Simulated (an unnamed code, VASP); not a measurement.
# Two plane-wave programs on WC

The input INCAR:

```
  ALGO = Normal
  EDIFF = 1E-6
  ENCUT = 1300
  GGA = PE
  GGA_COMPAT = F
  ISIF = 2
  ISMEAR = 0
  LASPH = T
  LCHARG = F
  LREAL = F
  LWAVE = F
  NBANDS = 26
  NELM = 120
  PREC = Accurate
  SIGMA = 0.2
```

Contents of KPOINTS:

```
k-points
0
Gamma
  8 8 4
```

File POSCAR:

```
WC
1.0
    0.0000000000      0.0000000000      2.8465286936
    2.9222431135      0.0000000000      0.0000000000
    0.0000000000      5.0614735447      0.0000000000
W C
2 2
Direct
    1.0000000000      0.5000000000      0.5000000000
    0.0000000000      0.0000000000      0.0000000000
    0.5000000000      0.5000000000      0.1666666667
    0.5000000000      1.0000000000      0.6666666667
```

Input for the unnamed code:

```yaml
crystal:
  lattice:
    - [0.0, 0.0, 2.8465286936]
    - [2.9222431135, 0.0, 0.0]
    - [0.0, 5.0614735447, 0.0]
  atoms:
    - { symbol: W, position: [1.0, 0.5, 0.5] }
    - { symbol: W, position: [0.0, 0.0, 0.0] }
    - { symbol: C, position: [0.5, 0.5, 0.1666666667] }
    - { symbol: C, position: [0.5, 1.0, 0.6666666667] }
basis:
  ecutwfc: 420
kpoints:
  mp_grid: { grid: [8, 8, 4] }
hamiltonian:
  xc: pbe
scf:
  occupations: { method: gaussian, width: 0.2 }
  lower_state_search: "off"
output:
  forces: true
  stress: true
  eigenvalues: true
```

Alike in both runs: task single point; functional PBE; k mesh 8 × 8 × 4; occupations gaussian, width 0.2 eV; no spin polarisation.

|  | VASP | unnamed code |
| --- | --- | --- |
| version | VASP 6.6.1 | unnamed code |
| potentials or method | VASP PAW PBE potentials, release 64 (W_sv, C_h) | scalar-relativistic, plane waves, PAW |
| plane-wave cutoff (eV) | 1300 | 420 |
| valence electrons in the cell | 36 | 36 |

The unnamed code gave:

| Quantity | Value |
| --- | --- |
| gap on the k mesh at the Fermi level (eV) | none |
| pressure (GPa) | -0.1 |
| traceless stress, the component that is largest in VASP (GPa) | -0.74 |
| rms of the force components (eV/Å) | 0.005 |

Which values does VASP return?

gap on the k mesh at the Fermi level (eV): none; pressure (GPa): 0.9; traceless stress, the component that is largest in VASP (GPa): -0.57; rms of the force components (eV/Å): 0.005.

Atom by atom the forces differ by 0.000 eV/Å (rms over components). A gap of «none» marks a metal or a gap that the smearing closes.

Spin-orbit coupling is off throughout.

Time and hardware:

- unnamed code: 9.6 s of wall time on 1 thread of an AMD EPYC (Zen 3), started by `dft run input.yaml --threads 1 --pin off --max-ram 2560MiB --backend cpu --events-out ev --progress --plain --runs-dir out`.

Each run was timed once on a host shared with other jobs, which can slow it. A time includes anything else that the run computed. The unnamed code was a development build. These times show the scale of the cost.
